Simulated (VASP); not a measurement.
Set up this calculation in VASP 6.6.1, as the native input.

* Task: single point
* Functional: PBE
* Potentials or basis: VASP PAW PBE potentials, release 64 (Mg, I)
* Cutoff: 520 eV
* k mesh: 12 × 12 × 4
* Occupations: fermi-dirac, width 0.02 eV
* Spin: no spin polarisation
* Dipole correction: no
* Further INCAR settings: ALGO = Normal; EDIFF = 1e-06; NBANDS = 15

The structure of MgI2 lies in POSCAR:

```
MgI2
1.0
    4.1572130597      0.0415721306      0.0000000000
   -2.0426040087      3.5794660533      0.0000000000
    0.0000000000      0.0000000000      6.8733252339
Mg I
1 2
Direct
    0.0000000000      0.0000000000      0.0000000000
    0.3333333333      0.6666666667      0.2426220947
    0.6666666667      0.3333333333      0.7573779053
```

This cell differs from its parent crystal: shear xy strain +2.0%.

The input as run:

INCAR

```
PREC = Accurate
ENCUT = 520
EDIFF = 1E-6
ISMEAR = -1
SIGMA = 0.02
LREAL = F
LASPH = T
NELM = 100
ALGO = Normal
ISIF = 2
LWAVE = F
LCHARG = F
GGA = PE
NBANDS = 15
```

KPOINTS

```
Automatic mesh
0
Gamma
  12 12 4
```

Potentials or basis: VASP PAW PBE potentials, release 64 (Mg, I).

Launch:

```console
$ cat potpaw_PBE.64/Mg/POTCAR potpaw_PBE.64/I/POTCAR > POTCAR
$ mpirun -np 1 vasp_std > vasp.out
```

Results of the run:

| Item | Value |
| --- | --- |
| Pressure | 1.1 GPa |
| Largest force | 0.005 eV/Å |
| Band gap on the k mesh | 3.45 eV (least direct gap 3.67 eV) |

Caveat: the cell differs from its parent crystal (shear xy strain +2.0%); spin-orbit coupling is left out, which moves the levels of the heavy elements.

Run time: 8.6 min on 1 thread of Intel Xeon 8259CL, with other jobs on the host, peak memory 0.57 GiB.
